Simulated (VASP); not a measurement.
Sn3GeTe4, 8 atoms in the cell. It takes space group P4/mmm (No. 123, tetragonal). The conventional cell has a = 4.472 Å, b = 4.472 Å, c = 12.624 Å, α = 90.00°, β = 90.00°, γ = 90.00°. Sn (site symmetry 4/mmm) has 6 Te at 3.16 to 3.26 Å within 4.2 Å. Within 4.1 Å of Sn (site symmetry 4mm) lie 6 Te at 3.12 to 3.19 Å. Ge (site symmetry 4/mmm) has 6 Te at 3.05 to 3.16 Å within 4.0 Å. Te (site symmetry 4mm) has 1 Ge at 3.05 Å and 5 Sn at 3.16 to 3.26 Å within 4.0 Å. Within 4.1 Å of Te (site symmetry 4/mmm) lie 2 Sn at 3.12 Å and 4 Ge at 3.16 Å. Within 4.2 Å of Te (site symmetry 4/mmm) lie 6 Sn at 3.16 to 3.19 Å. 

- Program: VASP 6.6.1
- Task: single point
- Functional: PBE
- Potentials or basis: VASP PAW PBE potentials, release 64 (Sn_d, Ge_d, Te)
- Cutoff: 520 eV
- k mesh: 8 × 8 × 4
- Occupations: gaussian, width 0.1 eV
- Spin: no spin polarisation
- Dipole correction: no
- Further INCAR settings: ALGO = Normal; EDIFF = 1e-06; NBANDS = 50

Potentials or basis: VASP PAW PBE potentials, release 64 (Sn_d, Ge_d, Te).

Run with:

```console
$ cat potpaw_PBE.64/Sn_d/POTCAR potpaw_PBE.64/Ge_d/POTCAR potpaw_PBE.64/Te/POTCAR > POTCAR
$ mpirun -np 1 vasp_std > vasp.out
```

Hardware: 1 thread of Intel(R) Xeon(R) Platinum 8559C (Emerald Rapids), on a shared host.

Q: Estimate the wall time of this run.

A: It took 5.1 min on 1 thread of Intel(R) Xeon(R) Platinum 8559C (Emerald Rapids) (shared host), peak memory 0.66 GiB. Counts: scf iterations 13, k points 45.
